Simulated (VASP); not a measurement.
# MgS (P6_3mc) in VASP: notebook

Runs on MgS. Level: PBE. Tasks: single point.

Everything below comes from runs of VASP 6.6.1. Logs are shortened: lines on timing, memory, paths and dates and some standing lists are left out, and cuts for length are marked.

## Step 1: The cell of the first run

Symmetry: P6_3mc, No. 186, hexagonal system. The conventional cell has a = 3.825 Å, b = 3.825 Å, c = 6.128 Å, α = 90.00°, β = 90.00°, γ = 120.00°. Mg (site symmetry 3m) has 4 S at 2.32 to 2.34 Å within 3.1 Å. S (site symmetry 3m) has 4 Mg at 2.32 to 2.34 Å within 3.1 Å.

## Step 2: Single point, PBE (strain -5.0%)

INCAR

```
SYSTEM = MgS
PREC     = Accurate       ! precision mode
ENCUT    = 520            ! plane-wave cutoff, eV
EDIFF    = 1E-6           ! SCF threshold, eV
ISMEAR   = -1             ! smearing method
SIGMA    = 0.02           ! smearing width, eV
LREAL    = .False.        ! projectors in reciprocal space
LASPH    = .True.         ! aspherical terms in the spheres
NELM     = 60             ! most SCF steps
ALGO     = Normal         ! electronic algorithm
ISIF     = 2              ! what is computed and relaxed
LWAVE    = .False.        ! write WAVECAR
LCHARG   = .False.        ! write CHGCAR
GGA      = PE             ! functional
NBANDS   = 16             ! bands
```

KPOINTS

```
Automatic mesh
0
Gamma
  12 12 4
  0 0 0
```

POSCAR

```
MgS
1.0
    3.8252172404      0.0000000000      0.0000000000
   -1.9126086202      3.3127353052      0.0000000000
    0.0000000000      0.0000000000      6.1282782732
Mg S
2 2
Direct
    0.6666666667      0.3333333333      0.4967795878
    0.3333333333      0.6666666667      0.9967795878
    0.3333333333      0.6666666667      0.3782194122
    0.6666666667      0.3333333333      0.8782194122
```

Potentials or basis: VASP PAW PBE potentials, release 64 (Mg, S).

Run with:

```
$ cat potpaw_PBE.64/Mg/POTCAR potpaw_PBE.64/S/POTCAR > POTCAR
$ mpirun -np 1 vasp_std > vasp.out
```

OUTCAR:

```text
SYSTEM = MgS
   PREC = Accurate
   ENCUT = 520
   EDIFF = 1E-6
   ISMEAR = -1
   LREAL = .False.
   LASPH = .True.
   NELM = 60
   ISIF = 2
   GGA = PE

 ion  position               nearest neighbor table
   1  0.667  0.333  0.497-   3 2.32   3 2.32   3 2.32   4 2.34
   2  0.333  0.667  0.997-   4 2.32   4 2.32   4 2.32   3 2.34
   3  0.333  0.667  0.378-   1 2.32   1 2.32   1 2.32   2 2.34
   4  0.667  0.333  0.878-   2 2.32   2 2.32   2 2.32   1 2.34

  LATTYP: Found a hexagonal cell.
 ALAT       =     3.8252172404
 C/A-ratio  =     1.6020732649

  Lattice vectors:

 A1 = (   3.8252172404,   0.0000000000,   0.0000000000)
 A2 = (  -1.9126086202,   3.3127353052,   0.0000000000)
 A3 = (   0.0000000000,   0.0000000000,   6.1282782732)

Analysis of symmetry for initial positions (statically):
=====================================================================
 Subroutine PRICEL returns:
 Original cell was already a primitive cell.

 Routine SETGRP: Setting up the symmetry group for a
 hexagonal supercell.

 Subroutine GETGRP returns: Found 12 space group operations
 (whereof  6 operations were pure point group operations)
 out of a pool of 24 trial point group operations.

The static configuration has the point symmetry C_3v.
 The point group associated with its full space group is C_6v.

Analysis of symmetry for dynamics (positions and initial velocities):
=====================================================================
 Subroutine PRICEL returns:
 Original cell was already a primitive cell.

 Routine SETGRP: Setting up the symmetry group for a
 hexagonal supercell.

 Subroutine GETGRP returns: Found 12 space group operations
 (whereof  6 operations were pure point group operations)
 out of a pool of 24 trial point group operations.

The dynamic configuration has the point symmetry C_3v.
 The point group associated with its full space group is C_6v.

 Subroutine INISYM returns: Found 12 space group operations
 (whereof  6 operations are pure point group operations),
 and found     1 'primitive' translations

----------------------------------------------------------------------------------------

                                     Primitive cell

  volume of cell :      77.6571

  direct lattice vectors                    reciprocal lattice vectors
     3.825217240  0.000000000  0.000000000     0.261423061  0.150932675  0.000000000
    -1.912608620  3.312735305  0.000000000     0.000000000  0.301865349  0.000000000
     0.000000000  0.000000000  6.128278273     0.000000000  0.000000000  0.163177969

  length of vectors
     3.825217240  3.825217240  6.128278273     0.301865349  0.301865349  0.163177969

  position of ions in fractional coordinates (direct lattice)
     0.666666667  0.333333333  0.496779588
     0.333333333  0.666666667  0.996779588
     0.333333333  0.666666667  0.378219412
     0.666666667  0.333333333  0.878219412

  ion indices of the primitive-cell ions
   primitive index   ion index
                 1           1
                 2           2
                 3           3
                 4           4

----------------------------------------------------------------------------------------

 KPOINTS: Automatic mesh

Automatic generation of k-mesh.
 Grid dimensions read from file:
 generate k-points for:   12   12    4

 Generating k-lattice:

  Cartesian coordinates                     Fractional coordinates (reciprocal lattice)
     0.021785255  0.012577723  0.000000000     0.083333333 -0.000000000  0.000000000
     0.000000000  0.025155446  0.000000000     0.000000000  0.083333333  0.000000000
     0.000000000  0.000000000  0.040794492     0.000000000  0.000000000  0.250000000

  Length of vectors
     0.025155446  0.025155446  0.040794492

  Shift w.r.t. Gamma in fractional coordinates (k-lattice)
     0.000000000  0.000000000  0.000000000

 Subroutine IBZKPT returns following result:
 ===========================================

 Found     57 irreducible k-points:

 Following reciprocal coordinates:
            Coordinates               Weight
  0.000000  0.000000  0.000000      1.000000
  0.083333  0.000000  0.000000      6.000000
  0.166667  0.000000  0.000000      6.000000
  0.250000  0.000000  0.000000      6.000000
  0.333333  0.000000  0.000000      6.000000
  0.416667  0.000000  0.000000      6.000000
[... 16 lines left out ...]
  0.250000  0.000000  0.250000     12.000000
  0.333333  0.000000  0.250000     12.000000
 [... further k-points ...]
   k-points           NKPTS =     57   k-points in BZ     NKDIM =     57   number of bands    NBANDS=     16
   number of dos      NEDOS =    301   number of ions     NIONS =      4
   total plane-waves  NPLWV =  37632
   dimension x,y,z NGX =    28 NGY =   28 NGZ =   48
   dimension x,y,z NGXF=    56 NGYF=   56 NGZF=   96
   ions per type =               2   2
   NGX,Y,Z   is equivalent  to a cutoff of  12.17, 12.17, 13.02 a.u.
   NGXF,Y,Z  is equivalent  to a cutoff of  24.34, 24.34, 26.04 a.u.
 SYSTEM =  MgS
   PREC   = accura    normal or accurate (medium, high low for compatibility)
   ISTART =      0    job   : 0-new  1-cont  2-samecut
   ICHARG =      2    charge: 1-file 2-atom 10-const
   ISPIN  =      1    spin polarized calculation?
   LNONCOLLINEAR =      F non collinear calculations
   LSORBIT =      F    spin-orbit coupling
   LASPH  =      T    aspherical Exc in radial PAW
   ENCUT  =  520.0 eV  38.22 Ry    6.18 a.u.   7.11  7.11 11.39*2*pi/ulx,y,z
   NELM   =     60;   NELMIN=  2; NELMDL= -5     # of ELM steps
   EDIFF  = 0.1E-05   stopping-criterion for ELM
   LREAL  =      F    real-space projection
   EDIFFG = 0.1E-04   stopping-criterion for IOM
   NSW    =      0    number of steps for IOM
   IBRION =     -1    ionic relax: 0-MD 1-quasi-New 2-CG
   NFREE  =      0    steps in history (QN), initial steepest desc. (CG)
   ISIF   =      2    stress and relaxation
   ISYM   =      2    0-nonsym 1-usesym 2-fastsym
   POTIM  = 0.5000    time-step for ionic-motion
   TEBEG  =    0.0;   TEEND  =   0.0 temperature during run
   PSTRESS=    0.0 pullay stress
   NELECT =      16.0000    total number of electrons
   NUPDOWN=      -1.0000    fix difference up-down
   EMIN   =  10.00;   EMAX   =-10.00  energy-range for DOS
   EFERMI =   0.00;   METHOD = LEGACY
   ISMEAR =    -1;   SIGMA  =   0.02  broadening in eV -4-tet -1-fermi 0-gaus
   EFERMI_NEDOS =   21; number of points for ismear=-14 and -15
   IALGO  =     38    algorithm
   IMIX   =      4    mixing-type and parameters
     AMIX     =   0.40;   BMIX     =  1.00
     AMIX_MAG =   1.60;   BMIX_MAG =  1.00
  volume/ion in A,a.u.               =      19.41       131.01
  Fermi-wavevector in a.u.,A,eV,Ry     =   0.966914  1.827202 12.720388  0.934922
  Thomas-Fermi vector in A             =   2.096755
   LORBIT       =      0    0 simple, 1 ext, 2 COOP (PROOUT), +10 PAW based schemes
   GGA     = PE    functional components
   LHFCALC =     F    Hartree Fock is set to
   AEXX    =    0.0000 exact exchange contribution
   IVDW    =     0    specifies the selected vdW correction
   LEPSILON=     F    determine dielectric tensor
   LRPA    =     F    only Hartree local field effects (RPA)
 non-spin polarized calculation
  energy-cutoff  :      520.00
  volume of cell :       77.66
 maximum number of plane-waves:      2116
   NGX = 15   NGY = 15   NGZ = 23

 number of electron      16.0000001 magnetization

 Free energy of the ion-electron system (eV)
  ---------------------------------------------------
  ext. energy  EPLUGINS =         0.00000000
  ---------------------------------------------------
  free energy    TOTEN  =       -16.44752540 eV

  energy without entropy =      -16.44752540  energy(sigma->0) =      -16.44752540

 E-fermi :   2.6219     XC(G=0):  -8.9963

 val. band max:        2.2469938330   @ k =   0.0000   0.0000   0.0000
 cond. band min:       6.5262422211   @ k =   0.0000   0.0000   0.0000
 fundamental gap:      4.2792483880
 Fermi energy:         2.6219487164

 k-point     1 :       0.0000    0.0000    0.0000
  band No.  band energies     occupation
      1      -9.7347      2.00000
      2      -8.7354      2.00000
      3      -1.5557      2.00000
      4       1.6237      2.00000
      5       1.6237      2.00000
      6       2.1020      2.00000
[... 8 lines left out ...]
     15      11.1789      0.00000
     16      11.7971      0.00000

 k-point     2 :       0.0833    0.0000    0.0000
  band No.  band energies     occupation
      1      -9.6888      2.00000
      2      -8.7110      2.00000
      3      -1.4915      2.00000
      4       1.3569      2.00000
      5       1.5494      2.00000
      6       1.8313      2.00000
[... 8 lines left out ...]
     15      11.3285      0.00000
     16      11.3497      0.00000

 k-point     3 :       0.1667    0.0000    0.0000
  band No.  band energies     occupation
      1      -9.5568      2.00000
      2      -8.6452      2.00000
      3      -1.3032      2.00000
      4       0.7154      2.00000
      5       1.2265      2.00000
      6       1.3711      2.00000
[... 8 lines left out ...]
     15      11.1288      0.00000
     16      11.4146      0.00000

 k-point     4 :       0.2500    0.0000    0.0000
  band No.  band energies     occupation
      1      -9.3572      2.00000
      2      -8.5605      2.00000
      3      -1.0057      2.00000
      4      -0.0222      2.00000
      5       0.5586      2.00000
      6       1.1635      2.00000
[... 8 lines left out ...]
     15      11.5524      0.00000
     16      11.7564      0.00000
[... 324 lines left out ...]
 k-point    22 :       0.1667    0.0000    0.2500
  band No.  band energies     occupation
      1      -9.4424      2.00000
      2      -8.8025      2.00000
      3      -0.9521      2.00000
      4       0.7357      2.00000
      5       0.9654      2.00000
      6       1.4573      2.00000
[... 8 lines left out ...]
     15      11.3735      0.00000
     16      11.6735      0.00000

 k-point    23 :       0.2500    0.0000    0.2500
  band No.  band energies     occupation
      1      -9.2542      2.00000
      2      -8.6935      2.00000
      3      -0.8636      2.00000
      4       0.0840      2.00000
      5       0.4556      2.00000
      6       1.2618      2.00000
[... 8 lines left out ...]
     15      11.8050      0.00000
     16      11.9679      0.00000

 k-point    24 :       0.3333    0.0000    0.2500
  band No.  band energies     occupation
      1      -9.0378      2.00000
      2      -8.5912      2.00000
      3      -1.0123      2.00000
      4      -0.4497      2.00000
      5       0.2643      2.00000
      6       1.0887      2.00000
[... 8 lines left out ...]
     15      12.2467      0.00000
     16      12.9014      0.00000

 [... further k-points ...]

------------------------ aborting loop because EDIFF is reached ----------------------------------------

  FORCE on cell =-STRESS in cart. coord.  units (eV):
  Direction    XX          YY          ZZ          XY          YZ          ZX
  --------------------------------------------------------------------------------------
  -------------------------------------------------------------------------------------
  Total        6.7150777      6.7150777      6.2776528      0.0000000      0.0000000      0.0000000
  in kB      138.5416347    138.5416347    129.5169354      0.0000000      0.0000000      0.0000000
  external PRESSURE =     135.5334016 kB  Pullay stress =       0.0000000 kB

 VOLUME and BASIS-vectors are now :
 -----------------------------------------------------------------------------
  energy-cutoff  :      520.00
  volume of cell :       77.66
      direct lattice vectors                 reciprocal lattice vectors
     3.825217240  0.000000000  0.000000000     0.261423061  0.150932675  0.000000000
    -1.912608620  3.312735305  0.000000000     0.000000000  0.301865349  0.000000000
     0.000000000  0.000000000  6.128278273     0.000000000  0.000000000  0.163177969

 POSITION                                       TOTAL-FORCE (eV/Angst)
 -----------------------------------------------------------------------------------
      1.91261      1.10425      3.04440         0.000000     -0.000000     -0.006051
     -0.00000      2.20849      6.10854        -0.000000      0.000000     -0.006051
     -0.00000      2.20849      2.31783        -0.000000     -0.000000      0.006051
      1.91261      1.10425      5.38197         0.000000      0.000000      0.006051
 -----------------------------------------------------------------------------------
    total drift:                               -0.000000      0.000000      0.000508

  FREE ENERGIE OF THE ION-ELECTRON SYSTEM (eV)
  ---------------------------------------------------
  free  energy   TOTEN  =       -16.4475254001 eV

  energy  without entropy=      -16.4475254000  energy(sigma->0) =      -16.44752540
```

Run time: 38 s. Hardware: 1 thread of Intel Xeon Platinum 8488C (Sapphire Rapids), shared host; peak memory 0.22 GiB.

What came out:

- Free energy: -16.4475 eV
- Pressure: 13.6 GPa
- Largest force: 0.006 eV/Å
- Band gap on the k mesh: 4.28 eV

Forces on the atoms (eV/Å):
```
Mg   0.000  0.000 -0.006
Mg   0.000  0.000 -0.006
S    0.000  0.000  0.006
S    0.000  0.000  0.006
```

Stress tensor (GPa, compression positive):
```
13.85  0.00  0.00
 0.00 13.85  0.00
 0.00  0.00 12.95
```

Levels at points of the mesh, in eV from the valence-band top:
| k point | band 5 | band 6 | band 7 | band 8 | band 9 | band 10 | band 11 | band 12 |
| --- | --- | --- | --- | --- | --- | --- | --- | --- |
| (0.00, 0.00, 0.00) | -0.62 | -0.15 | -0.15 | 0.00 | 4.28 | 5.23 | 7.80 | 7.80 |
| (0.50, 0.00, 0.00) | -2.23 | -1.43 | -1.13 | -0.51 | 4.78 | 5.24 | 6.34 | 7.66 |
| (0.00, 0.00, 0.50) | -0.39 | -0.39 | -0.39 | -0.39 | 5.66 | 5.66 | 7.92 | 7.92 |
| (0.50, 0.00, 0.50) | -1.02 | -1.02 | -0.95 | -0.95 | 4.77 | 4.77 | 6.52 | 6.52 |

Caveat: the cell differs from its parent crystal (strain -5.0%); the cell stands under pressure.

## Step 3: Single point, PBE (biaxial xy strain -4.2%)

INCAR

```
PREC     = Accurate       # precision mode
ENCUT    = 520            # plane-wave cutoff, eV
EDIFF    = 1E-6           # SCF threshold, eV
ISMEAR   = -1             # smearing method
SIGMA    = 0.02           # smearing width, eV
LREAL    = False          # projectors in reciprocal space
LASPH    = True           # aspherical terms in the spheres
NELM     = 100            # most SCF steps
ALGO     = Normal         # electronic algorithm
ISIF     = 2              # what is computed and relaxed
LWAVE    = False          # write WAVECAR
LCHARG   = False          # write CHGCAR
GGA      = PE             # functional
NBANDS   = 16             # bands
```

KPOINTS

```
Automatic mesh
0
Gamma
  12 12 4
```

POSCAR

```
MgS
1.0
    3.8614752238      0.0000000000      0.0000000000
   -1.9307376119      3.3441356398      0.0000000000
    0.0000000000      0.0000000000      6.4542161908
Mg S
2 2
Direct
    0.6666666667      0.3333333333      0.5019370272
    0.3333333333      0.6666666667      1.0019370272
    0.3333333333      0.6666666667      0.3730619728
    0.6666666667      0.3333333333      0.8730619728
```

Potentials or basis: VASP PAW PBE potentials, release 64 (Mg, S).

Run with:

```
$ cat potpaw_PBE.64/Mg/POTCAR potpaw_PBE.64/S/POTCAR > POTCAR
$ mpirun -np 1 vasp_std > vasp.out
```

It took 48 s on 1 thread of Intel Xeon Platinum 8488C (Sapphire Rapids), shared host; peak memory 0.23 GiB.

Results (log left out):

```yaml
Free_energy: -16.7865 eV
Pressure: 6.9 GPa
Largest_force: 0.006 eV/Å
Band_gap_on_the_k_mesh: 3.89 eV
```

Forces in eV/Å, atoms in the order of the input:
```
Mg   0.000  0.000  0.006
Mg   0.000  0.000  0.006
S    0.000  0.000 -0.006
S    0.000  0.000 -0.006
```

Stress tensor (GPa, compression positive):
```
7.66 0.00 0.00
0.00 7.66 0.00
0.00 0.00 5.45
```

Levels at points of the mesh, in eV from the valence-band top:
| k point | band 6 | band 7 | band 8 | band 9 | band 10 | band 11 |
| --- | --- | --- | --- | --- | --- | --- |
| (0.00, 0.00, 0.00) | -0.17 | 0.00 | 0.00 | 3.89 | 5.28 | 7.94 |
| (0.50, 0.00, 0.00) | -1.14 | -1.05 | -0.41 | 4.96 | 5.09 | 6.11 |
| (0.00, 0.00, 0.50) | -0.19 | -0.19 | -0.19 | 5.47 | 5.47 | 7.77 |
| (0.50, 0.00, 0.50) | -0.96 | -0.81 | -0.81 | 4.68 | 4.68 | 6.43 |

Caveat: the cell differs from its parent crystal (biaxial xy strain -4.2%); the cell stands under pressure. A k mesh can miss the band edges.

[end of part 1 of 2]
